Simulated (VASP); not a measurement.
Write the native input for VASP 6.6.1 that does the following.

```yaml
Task: relaxation of cell and atoms
Functional: PBE
Potentials_or_basis: VASP PAW PBE potentials, release 64 (Al, N, F)
Cutoff: 600 eV
k_mesh: 6 × 6 × 4
Occupations: gaussian, width 0.1 eV
Spin: no spin polarisation
Dipole_correction: no
Further_INCAR_settings: ALGO = Normal; EDIFF = 1e-06; IBRION = 2; EDIFFG = -0.04; NSW = 90; ISIF = 3
```

The structure of Al2NF3 lies in POSCAR:

```
Al2NF3
1.0
    3.9519780800      0.0000000000      0.0000000000
   -1.9759890400      3.4225134100      0.0000000000
    0.0000000000      0.0000000000      6.2956306300
Al N F
2 1 3
Direct
    0.3333333300      0.6666666700      0.2521899900
    0.6666666700      0.3333333300      0.7478100100
    0.0000000000      0.0000000000      0.0000000000
    0.3333333300      0.6666666700      0.6439999900
    0.6666666700      0.3333333300      0.3560000100
    0.0000000000      0.0000000000      0.5000000000
```

The cell was generated, and may not be a known phase.

The input as run:

INCAR

```
SYSTEM = Al2NF3
PREC = Accurate
ENCUT = 600
EDIFF = 1E-6
ISMEAR = 0
SIGMA = 0.1
LREAL = .False.
LASPH = .True.
NELM = 80
ALGO = Normal
ISIF = 3
LWAVE = .False.
LCHARG = .False.
GGA = PE
IBRION = 2
NSW = 90
EDIFFG = -0.04
```

KPOINTS

```
regular mesh
0
Gamma
  6 6 4
  0 0 0
```

Potentials or basis: VASP PAW PBE potentials, release 64 (Al, N, F).

Run with:

```console
$ cat potpaw_PBE.64/Al/POTCAR potpaw_PBE.64/N/POTCAR potpaw_PBE.64/F/POTCAR > POTCAR
$ mpirun -np 1 vasp_std > vasp.out
```

It gave:

- Relaxed volume: 9.23 Å³/atom
- Relaxed cell: a = 3.079 Å, b = 3.079 Å, c = 6.747 Å, α = 90.00°, β = 90.00°, γ = 120.00°
- Space group after relaxing (to 0.1 Å): P-3m1 (No. 164)
- Energy gained by relaxing: 1103.2 meV/atom
- Ionic steps: 21
- Pressure after relaxing: -0.4 GPa
- Largest force after relaxing: 0.025 eV/Å
- Band gap on the k mesh: 2.61 eV

Caveat: the volume moved by over 15 % at a fixed basis, so the end points are rough.

Run time: 3.8 min on 1 thread of Intel(R) Xeon(R) 6975P-C (Granite Rapids), with other jobs on the host, peak memory 0.25 GiB.
